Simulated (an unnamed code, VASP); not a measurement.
Sc: VASP beside the unnamed code

The input INCAR:

```
SYSTEM = Sc
PREC = Accurate
ENCUT = 520
EDIFF = 1E-7
ISMEAR = 0
SIGMA = 0.15
LREAL = .False.
LASPH = .True.
NELM = 100
ALGO = Fast
ISIF = 2
LWAVE = .False.
LCHARG = .False.
GGA = PS
NBANDS = 12
```

KPOINTS

```
regular mesh
0
Gamma
  18 18 18
  0 0 0
```

Contents of POSCAR:

```
Sc
1.0
    0.0000000000      2.3386150000      2.3386150000
    2.3386150000      0.0000000000      2.3386150000
    2.3386150000      2.3386150000      0.0000000000
Sc
1
Direct
    0.0000000000      0.0000000000      0.0000000000
```

Input for the unnamed code:

```yaml
crystal:
  lattice:
    - [0.0, 2.338615, 2.338615]
    - [2.338615, 0.0, 2.338615]
    - [2.338615, 2.338615, 0.0]
  atoms:
    - { symbol: Sc, position: [0.0, 0.0, 0.0] }
basis:
  ecutwfc: 420
kpoints:
  mp_grid: { grid: [18, 18, 18] }
hamiltonian:
  xc: pbesol
scf:
  occupations: { method: gaussian, width: 0.15 }
output:
  forces: true
  stress: true
  eigenvalues: true
  write_density: true
  write_potential: true
  elf: true
  volumetric_format: npy
```

Change from the starting cell: strain +0.030 along x and y, +0.030 along z, atoms carried along.

Alike in both runs: task single point; functional PBEsol; k mesh 18 × 18 × 18; occupations gaussian, width 0.15 eV; no spin polarisation.

|  | VASP | unnamed code |
| --- | --- | --- |
| version | VASP 6.6.1 | unnamed code |
| potentials or method | VASP PAW PBE potentials, release 64 (Sc_sv) | scalar-relativistic, plane waves, PAW |
| plane-wave cutoff (eV) | 520 | 420 |
| valence electrons in the cell | 11 | 11 |

```tsv
	VASP	unnamed code	unnamed code less VASP
gap on the k mesh at the Fermi level (eV)	none	none	-
pressure (GPa)	-3.8	-3.8	0.00
```

VASP's potentials were made for PBE, not for PBEsol. A gap of «none» marks a metal or a gap that the smearing closes.

How long it took:

- unnamed code: 3.4 s of wall time on 1 thread of an Arm Neoverse V1, started by `dft run input.yaml --threads 1 --pin off --max-ram 2560MiB --backend cpu --events-out ev --progress --plain --runs-dir out`.

Each run was timed once on a shared host, so it is rough. A time includes anything else that the run computed. The unnamed code was a development build.
